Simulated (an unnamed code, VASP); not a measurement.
One calculation of Y2Si2F, two programs

```
CELL_PARAMETERS angstrom
3.67195 0.00000 0.00000
0.00000 3.67195 0.00000
0.00000 0.00000 7.75776
ATOMIC_POSITIONS crystal
Y 0.50000 0.50000 0.22619
Y 0.50000 0.50000 0.77381
Si 0.00000 0.50000 0.50000
Si 0.50000 0.00000 0.50000
F 0.00000 0.00000 0.00000
```

Change from the starting cell: species swapped into the CeMg2Si2 type (P4/mmm, No. 123).

Alike in both runs: functional PBE; k mesh 4 × 4 × 4; occupations gaussian, width 0.1 eV; no spin polarisation.

The unnamed code relaxed the structure, and its values are those at the end. VASP's run is a single point on that final structure, the one shown.

|  | VASP | unnamed code |
| --- | --- | --- |
| version | VASP 6.6.1 | unnamed code |
| potentials or method | VASP PAW PBE potentials, release 64 (Y_sv, Si, F) | scalar-relativistic, plane waves, PAW |
| plane-wave cutoff (eV) | 520 | 420 |
| valence electrons in the cell | 37 | 37 |

```csv
,VASP,unnamed code,unnamed code less VASP
gap on the k mesh at the Fermi level (eV),none,none,-
pressure (GPa),-0.1,0.0,+0.11
```

A gap of «none» marks a metal or a gap that the smearing closes. With one functional, cell and mesh, what is left measures potentials, basis and numerics.

The k mesh is coarse, so the values compare programs but aren't converged.

How long it took:

|  | unnamed code | VASP |
| --- | --- | --- |
| wall time | 20 s | not given |
| run on | 1 thread | 1 core |
| processor | AMD EPYC 9R45 (Zen 5) | AMD EPYC 7R13 (Zen 3) |
| launch command | `dft run input.yaml --threads 1 --pin off --max-ram 2560MiB --backend cpu --events-out ev --progress --plain --runs-dir out` | `mpirun -np 1 vasp_std > vasp.out` |

Each time is that of a single run on a shared host, so it is rough. The unnamed code's time covers its whole relaxation, of 15 steps. The unnamed code was a development build.
